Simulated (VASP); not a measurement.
**Al3Pd: single point with PBE**

Al3Pd:

```
CELL_PARAMETERS angstrom
4.75553 0.00000 0.00000
0.00000 4.75553 0.00000
0.00000 0.00000 4.75553
ATOMIC_POSITIONS crystal
Pd 0.00000 0.00000 0.00000
Al 0.50000 0.00000 0.00000
Al 0.00000 0.00000 0.50000
Al 0.00000 0.50000 0.00000
```

```json
{"Program": "VASP 6.6.1", "Task": "single point", "Functional": "PBE", "Potentials or basis": "VASP PAW PBE potentials, release 64 (Pd, Al)", "Cutoff": "500 eV", "k mesh": "6 × 6 × 6", "Occupations": "methfessel-paxton, width 0.05 eV", "Spin": "no spin polarisation"}
```

* Pressure: 0.0 GPa
* Band gap on the k mesh: zero (an odd number of electrons rules out a gap without spin polarisation)

Levels at points of the mesh, in eV from the Fermi level:
| k point | band 5 | band 6 | band 7 | band 8 | band 9 | band 10 | band 11 | band 12 | band 13 | band 14 |
| --- | --- | --- | --- | --- | --- | --- | --- | --- | --- | --- |
| (0.00, 0.00, 0.00) | -4.67 | -4.67 | -1.80 | -1.80 | -1.80 | 0.00 | 0.00 | 1.56 | 3.55 | 3.55 |
| (0.50, 0.00, 0.00) | -4.84 | -4.84 | -4.65 | -1.04 | -1.04 | 0.73 | 1.31 | 1.84 | 2.17 | 2.24 |
| (0.50, 0.50, 0.00) | -5.13 | -5.13 | -4.82 | -4.82 | -0.85 | -0.11 | 2.17 | 2.18 | 2.18 | 2.70 |
| (0.50, 0.50, 0.50) | -5.16 | -4.84 | -4.50 | -4.50 | -4.50 | -0.38 | -0.38 | -0.38 | 2.00 | 7.15 |

Wall time 34 s on 1 thread of Intel Xeon 8481C (shared host), peak memory 0.21 GiB.
